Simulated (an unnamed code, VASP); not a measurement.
## One calculation of W, two programs

INCAR

```
SYSTEM = W
  PREC = Accurate
  ENCUT = 520
  EDIFF = 1E-6
  ISMEAR = 0
  SIGMA = 0.15
  LREAL = .False.
  LASPH = .True.
  NELM = 80
  ALGO = Fast
  ISIF = 2
  LWAVE = .False.
  LCHARG = .True.
  GGA = PS
  LELF = .True.
  LVHAR = .True.
  NBANDS = 51
```

The input KPOINTS:

```
regular mesh
0
Gamma
  24 24 5
  0 0 0
```

Contents of POSCAR:

```
W
1.0
    1.9989957669     -1.9989957669      0.0000000000
    1.9989957669      0.0000000000     -1.9989957669
    7.9093805272      7.9093805272      7.9093805272
W
6
Direct
    0.6666666667      0.6666666667      0.0842289296
    0.0000000000      0.0000000000      0.9266867176
    0.3333333333      0.3333333333      0.2527204872
    0.6666666667      0.6666666667      0.5897036024
    0.0000000000      0.0000000000      0.4212120448
    0.3333333333      0.3333333333      0.7581951600
```

Input for the unnamed code:

```yaml
crystal:
  lattice:
    - [1.9989957669, -1.9989957669, 0.0]
    - [1.9989957669, 0.0, -1.9989957669]
    - [7.9093805272, 7.9093805272, 7.9093805272]
  atoms:
    - { symbol: W, position: [0.6666666667, 0.6666666667, 0.0842289296] }
    - { symbol: W, position: [0.0, 0.0, 0.9266867176] }
    - { symbol: W, position: [0.3333333333, 0.3333333333, 0.2527204872] }
    - { symbol: W, position: [0.6666666667, 0.6666666667, 0.5897036024] }
    - { symbol: W, position: [0.0, 0.0, 0.4212120448] }
    - { symbol: W, position: [0.3333333333, 0.3333333333, 0.75819516] }
basis:
  ecutwfc: 420
kpoints:
  mp_grid: { grid: [24, 24, 5] }
hamiltonian:
  xc: pbesol
scf:
  occupations: { method: gaussian, width: 0.15 }
output:
  forces: true
  stress: true
  eigenvalues: true
```

Alike in both runs: task single point; functional PBEsol; k mesh 24 × 24 × 5; occupations gaussian, width 0.15 eV; no spin polarisation.

```csv
,VASP,unnamed code
version,VASP 6.6.1,unnamed code
potentials or method,"VASP PAW PBE potentials, release 64 (W_sv)","scalar-relativistic, plane waves, PAW"
plane-wave cutoff (eV),520,420
valence electrons in the cell,84,84
```

|  | VASP | unnamed code | unnamed code less VASP |
| --- | --- | --- | --- |
| gap on the k mesh at the Fermi level (eV) | none | none | - |
| pressure (GPa) | 4.6 | 3.8 | -0.74 |
| traceless stress, the component that is largest in VASP (GPa) | -1.30 | -1.28 | +0.025 |
| rms of the force components (eV/Å) | 0.395 | 0.389 | -0.0067 |

VASP's potentials were made for PBE, not for PBEsol. Atom by atom the forces differ by 0.007 eV/Å (rms over components). A gap of «none» marks a metal or a gap that the smearing closes.

Spin-orbit coupling is off throughout.

Time and hardware:

- unnamed code: 29 s of wall time on 2 threads of an Arm Neoverse V1, started by `dft run input.yaml --threads 2 --pin off --max-ram 5120MiB --backend cpu --events-out ev --progress --plain --runs-dir out`.

Each run was timed once on a host shared with other jobs, which can slow it. A time includes anything else that the run computed. The unnamed code was a development build.
